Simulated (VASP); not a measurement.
# BaF2 (Fm-3m) in VASP: further runs, part 2 of 2

VASP 6.6.1. Earlier steps stand in the parts before.

## 3. Single point, PBE (20.30 Å³/atom)

The input, INCAR:

```
SYSTEM = BaF2
  PREC = Accurate
  ENCUT = 600
  EDIFF = 1E-6
  ISMEAR = 0
  SIGMA = 0.02
  LREAL = .FALSE.
  LASPH = .TRUE.
  NELM = 120
  ALGO = Normal
  ISIF = 2
  LWAVE = .FALSE.
  LCHARG = .TRUE.
  GGA = PE
  LELF = .TRUE.
  LVHAR = .TRUE.
  NBANDS = 19
  GGA_COMPAT = .FALSE.
```

The input, KPOINTS:

```
Automatic mesh
0
G
  6 6 6
  0 0 0
```

The input, POSCAR:

```
BaF2
1.0
    0.0000000000      3.1228000000      3.1228000000
    3.1228000000      0.0000000000      3.1228000000
    3.1228000000      3.1228000000      0.0000000000
Ba F
1 2
Direct
    0.0000000000      0.0000000000      0.0000000000
    0.2500000000      0.2500000000      0.2500000000
    0.7500000000      0.7500000000      0.7500000000
```

Potentials or basis: VASP PAW PBE potentials, release 64 (Ba_sv, F).

Started as:

```
cat potpaw_PBE.64/Ba_sv/POTCAR potpaw_PBE.64/F/POTCAR > POTCAR
mpirun -np 1 vasp_std > vasp.out
```

OUTCAR:

```text
SYSTEM = BaF2
   PREC = Accurate
   ENCUT = 600
   EDIFF = 1E-6
   ISMEAR = 0
   LREAL = .FALSE.
   LASPH = .TRUE.
   NELM = 120
   ISIF = 2
   GGA = PE

 ion  position               nearest neighbor table
   1  0.000  0.000  0.000-   3 2.70   3 2.70   3 2.70   2 2.70   3 2.70   2 2.70   2 2.70   2 2.70

   2  0.250  0.250  0.250-   1 2.70   1 2.70   1 2.70   1 2.70
   3  0.750  0.750  0.750-   1 2.70   1 2.70   1 2.70   1 2.70

  LATTYP: Found a face centered cubic cell.
 ALAT       =     6.2456000000

  Lattice vectors:

 A1 = (   0.0000000000,   3.1228000000,   3.1228000000)
 A2 = (   3.1228000000,   0.0000000000,   3.1228000000)
 A3 = (   3.1228000000,   3.1228000000,   0.0000000000)

Analysis of symmetry for initial positions (statically):
=====================================================================
 Subroutine PRICEL returns:
 Original cell was already a primitive cell.

 Routine SETGRP: Setting up the symmetry group for a
 face centered cubic supercell.

 Subroutine GETGRP returns: Found 48 space group operations
 (whereof 48 operations were pure point group operations)
 out of a pool of 48 trial point group operations.
[... 153 lines left out ...]

  energy without entropy =      -17.12809926  energy(sigma->0) =      -17.12809926

 E-fermi :  -1.9630     XC(G=0):  -8.6006

 val. band max:       -2.1695318976   @ k =  -0.1667   0.1667   0.0000
 cond. band min:       4.5082373009   @ k =   0.0000   0.0000   0.0000
 fundamental gap:      6.6777691984
 Fermi energy:        -1.9630421430

 k-point     1 :       0.0000    0.0000    0.0000
  band No.  band energies     occupation
      1     -25.3184      2.00000
      2     -21.0591      2.00000
      3     -21.0378      2.00000
      4     -10.1855      2.00000
      5     -10.1855      2.00000
      6     -10.1855      2.00000
[... 329 lines left out ...]
      6     -10.1670      2.00000
[... 11 lines left out ...]
     18      12.0597      0.00000
     19      12.2867      0.00000

------------------------ aborting loop because EDIFF is reached ----------------------------------------

  FORCE on cell =-STRESS in cart. coord.  units (eV):
  Direction    XX          YY          ZZ          XY          YZ          ZX
  --------------------------------------------------------------------------------------
  -------------------------------------------------------------------------------------
  Total        0.3511630      0.3511630      0.3511630      0.0000000      0.0000000      0.0000000
  in kB        9.2375496      9.2375496      9.2375496      0.0000000      0.0000000      0.0000000
  external PRESSURE =       9.2375496 kB  Pullay stress =       0.0000000 kB

 VOLUME and BASIS-vectors are now :
 -----------------------------------------------------------------------------
  energy-cutoff  :      600.00
  volume of cell :       60.91
      direct lattice vectors                 reciprocal lattice vectors
     0.000000000  3.122800000  3.122800000    -0.160112719  0.160112719  0.160112719
     3.122800000  0.000000000  3.122800000     0.160112719 -0.160112719  0.160112719
     3.122800000  3.122800000  0.000000000     0.160112719  0.160112719 -0.160112719

 POSITION                                       TOTAL-FORCE (eV/Angst)
 -----------------------------------------------------------------------------------
      0.00000      0.00000      0.00000        -0.000000     -0.000000     -0.000000
      1.56140      1.56140      1.56140         0.000000      0.000000     -0.000000
      4.68420      4.68420      4.68420        -0.000000      0.000000      0.000000
 -----------------------------------------------------------------------------------
    total drift:                                0.000000      0.000000      0.000000

  FREE ENERGIE OF THE ION-ELECTRON SYSTEM (eV)
  ---------------------------------------------------
  free  energy   TOTEN  =       -17.1280992640 eV

  energy  without entropy=      -17.1280992640  energy(sigma->0) =      -17.12809926
```

It took 31 s on 1 thread of Intel Xeon 8259CL, shared host; peak memory 0.21 GiB.

What came out:

```
Free energy            : -17.1281 eV
Pressure               : 0.9 GPa
Band gap on the k mesh : 6.68 eV (least direct gap 6.74 eV)
```

Caveat: spin-orbit coupling is left out, which moves the levels of the heavy elements. A k mesh can miss the band edges.

## 4. Single point, PBE

This run uses another cell than the first one, of 21.08 Å³/atom.

The input, INCAR:

```
PREC = Accurate ; ENCUT = 600
EDIFF = 1E-6 ; ISMEAR = 0
SIGMA = 0.05 ; LREAL = F
LASPH = T ; NELM = 120
ALGO = Normal ; ISIF = 2
LWAVE = F ; LCHARG = T
GGA = PE ; LELF = T
LVHAR = T ; NBANDS = 19
GGA_COMPAT = F
```

The input, KPOINTS:

```
regular mesh
0
Gamma
  6 6 6
```

The input, POSCAR:

```
BaF2
1.0
    0.0000000000      3.1619873032      3.1619873032
    3.1619873032      0.0000000000      3.1619873032
    3.1619873032      3.1619873032      0.0000000000
Ba F
1 2
Direct
    0.0000000000      0.0000000000      0.0000000000
    0.2500000000      0.2500000000      0.2500000000
    0.7500000000      0.7500000000      0.7500000000
```

Started as:

```
cat potpaw_PBE.64/Ba_sv/POTCAR potpaw_PBE.64/F/POTCAR > POTCAR
mpirun -np 1 vasp_std > vasp.out
```

It took 32 s on 1 thread of Intel Xeon 8259CL, shared host; peak memory 0.21 GiB.

Results (log left out):

- Free energy: -17.1306 eV
- Pressure: -1.1 GPa
- Band gap on the k mesh: 6.51 eV (least direct gap 6.56 eV)

Levels at points of the mesh, in eV from the valence-band top:
```
           k point  band 9  band 10  band 11  band 12  band 13  band 14  band 15  band 16
(0.00, 0.00, 0.00)   -1.32    -0.05    -0.05    -0.05     6.51     8.96     8.96    10.92
(0.50, 0.00, 0.00)   -0.59    -0.34    -0.16    -0.16     8.75     8.93     8.93     9.55
(0.50, 0.50, 0.00)   -0.35    -0.28    -0.28    -0.07     7.13     8.70    10.31    11.48
```

Caveat: spin-orbit coupling is left out, which moves the levels of the heavy elements.

## 5. Single point, PBE

This run uses another cell than the first one, of 21.59 Å³/atom.

The input, INCAR:

```
  ALGO = Normal
  EDIFF = 1E-6
  ENCUT = 600
  GGA = PE
  GGA_COMPAT = False
  ISIF = 2
  ISMEAR = 0
  LASPH = True
  LCHARG = False
  LREAL = False
  LWAVE = False
  NBANDS = 19
  NELM = 120
  PREC = Accurate
  SIGMA = 0.05
```

The input, KPOINTS:

```
k-points
0
Gamma
  6 6 6
```

The input, POSCAR:

```
BaF2
1.0
    0.0000000000      3.1874353661      3.1874353661
    3.1874353661      0.0000000000      3.1874353661
    3.1874353661      3.1874353661      0.0000000000
Ba F
1 2
Direct
    0.0000000000      0.0000000000      0.0000000000
    0.2500000000      0.2500000000      0.2500000000
    0.7500000000      0.7500000000      0.7500000000
```

Started as:

```
cat potpaw_PBE.64/Ba_sv/POTCAR potpaw_PBE.64/F/POTCAR > POTCAR
mpirun -np 1 vasp_std > vasp.out
```

Wall time 29 s (1 thread of Intel Xeon 8259CL, shared host); peak memory 0.21 GiB.

It converged, with:

- Free energy: -17.1172 eV
- Pressure: -2.2 GPa
- Band gap on the k mesh: 6.40 eV (least direct gap 6.44 eV)

Levels at points of the mesh, in eV from the valence-band top:
```csv
k point,band 8,band 9,band 10,band 11,band 12,band 13,band 14,band 15,band 16,band 17
"(0.00, 0.00, 0.00)",-1.26,-1.26,-0.04,-0.04,-0.04,6.40,8.86,8.86,10.73,10.73
"(0.50, 0.00, 0.00)",-0.90,-0.57,-0.33,-0.16,-0.16,8.61,8.83,8.83,9.45,10.95
"(0.50, 0.50, 0.00)",-0.36,-0.36,-0.26,-0.26,-0.06,7.08,8.58,10.16,11.28,11.28
```

Caveat: spin-orbit coupling is left out, which moves the levels of the heavy elements. A k mesh can miss the band edges.

## 6. Summary

| cell | smearing | gap on the mesh (eV) | pressure (GPa) |
| --- | --- | --- | --- |
| a = 4.416 Å, angles 60.0°, 3 atoms | gaussian 0.05 eV | 6.68 | 0.9 |
| a = 4.416 Å, angles 60.0°, 3 atoms | gaussian 0.02 eV | 6.68 | 0.9 |
| a = 4.472 Å, angles 60.0°, 3 atoms | gaussian 0.05 eV | 6.51 | -1.1 |
| a = 4.508 Å, angles 60.0°, 3 atoms | gaussian 0.05 eV | 6.40 | -2.2 |

Alike in all rows: task single point; level PBE; potentials or basis VASP PAW PBE potentials, release 64 (Ba_sv, F); no spin polarisation; k mesh 6 × 6 × 6; cutoff (eV) 600.

Caveats: spin-orbit coupling is left out, which moves the levels of the heavy elements.

Total energies depend on the potentials used, so only differences within one code and one set of settings carry meaning.
